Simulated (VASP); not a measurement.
A run of VASP 6.6.1:

The input INCAR:

```
SYSTEM = Hg2O
ALGO     = Normal         ! electronic algorithm
EDIFF    = 1E-6           ! SCF threshold, eV
ENCUT    = 600            ! plane-wave cutoff, eV
GGA      = PE             ! functional
GGA_COMPAT= .FALSE.      
ISIF     = 2              ! what is computed and relaxed
ISMEAR   = 0              ! smearing method
LASPH    = .TRUE.         ! aspherical terms in the spheres
LCHARG   = .TRUE.         ! write CHGCAR
LELF     = .TRUE.         ! ELF
LREAL    = .FALSE.        ! projectors in reciprocal space
LVHAR    = .TRUE.       
LWAVE    = .FALSE.        ! write WAVECAR
NBANDS   = 22             ! bands
NELM     = 120            ! most SCF steps
PREC     = Accurate       ! precision mode
SIGMA    = 0.1            ! smearing width, eV
```

File KPOINTS:

```
k-points
0
G
  6 6 4
  0 0 0
```

File POSCAR:

```
Hg2O
1.0
    3.5171323026      0.0000000000      0.0000000000
    0.0000000000      3.5171323026      0.0000000000
    0.0000000000      0.0000000000      4.7222665666
Hg O
2 1
Direct
    0.5000000000      0.0000000000      0.6817498975
    0.0000000000      0.5000000000      0.3182501025
    0.0000000000      0.0000000000      0.0000000000
```

Potentials or basis: VASP PAW PBE potentials, release 64 (Hg, O).

The run is started by

```sh
$ cat potpaw_PBE.64/Hg/POTCAR potpaw_PBE.64/O/POTCAR > POTCAR
$ mpirun -np 1 vasp_std > vasp.out
```

Hardware: 1 thread of Intel Xeon 8481C, on a shared host.

Problem. Estimate the wall time of this run.

Solution. It took 40 s on 1 thread of Intel Xeon 8481C, with other jobs on the host, peak memory 0.2 GiB. Counts: scf iterations 14, k points 30.
